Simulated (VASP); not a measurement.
## AsRu: single point with LDA

Crystal: AsRu.

```
As Ru
1.0
     5.86223    0.00000    0.00000
     0.00000    3.41902    0.00000
     0.00000    0.00000    6.51396
As Ru
4 4
Direct
  0.69622 0.25000 0.06990
  0.30378 0.75000 0.93010
  0.19622 0.25000 0.43010
  0.80378 0.75000 0.56990
  0.49457 0.25000 0.70446
  0.50543 0.75000 0.29554
  0.99457 0.25000 0.79554
  0.00543 0.75000 0.20446
```

| Quantity | Value |
| --- | --- |
| Program | VASP 6.6.1 |
| Task | single point |
| Functional | LDA |
| Potentials or basis | VASP PAW LDA potentials, release 64 (As, Ru_pv) |
| Cutoff | 500 eV |
| k mesh | 5 × 8 × 5 |
| Occupations | fermi-dirac, width 0.1 eV |
| Spin | no spin polarisation |
| Dipole correction | no |
| Further INCAR settings | ALGO = Normal; EDIFF = 1e-06; NBANDS = 48 |

```json
{
  "Pressure": "-18.1 GPa",
  "Largest force": "0.284 eV/Å",
  "Band gap on the k mesh": "zero (bands 38 and 39 overlap by 0.31 eV)"
}
```

Forces on the atoms (eV/Å):
```
As   0.257  0.000  0.121
As  -0.257  0.000 -0.121
As   0.257  0.000 -0.121
As  -0.257  0.000  0.121
Ru  -0.098  0.000  0.053
Ru   0.098  0.000 -0.053
Ru  -0.098  0.000 -0.053
Ru   0.098  0.000  0.053
```

Stress tensor (GPa, compression positive):
```
-19.73   0.00   0.00
  0.00 -15.99   0.00
  0.00   0.00 -18.54
```

Levels at points of the mesh, in eV from the Fermi level:
| k point | band 35 | band 36 | band 37 | band 38 | band 39 | band 40 | band 41 | band 42 |
| --- | --- | --- | --- | --- | --- | --- | --- | --- |
| (0.00, 0.00, 0.00) | -0.79 | -0.74 | -0.62 | -0.35 | -0.28 | 0.69 | 0.94 | 2.03 |
| (0.00, 0.50, 0.00) | -0.71 | -0.71 | -0.11 | -0.11 | 0.15 | 0.15 | 1.23 | 1.23 |

Run time: 5 min on 1 thread of Oxide Virtual Turin-like Processor, on a shared host, peak memory 0.29 GiB.

Caveat: the cell stands under tension.
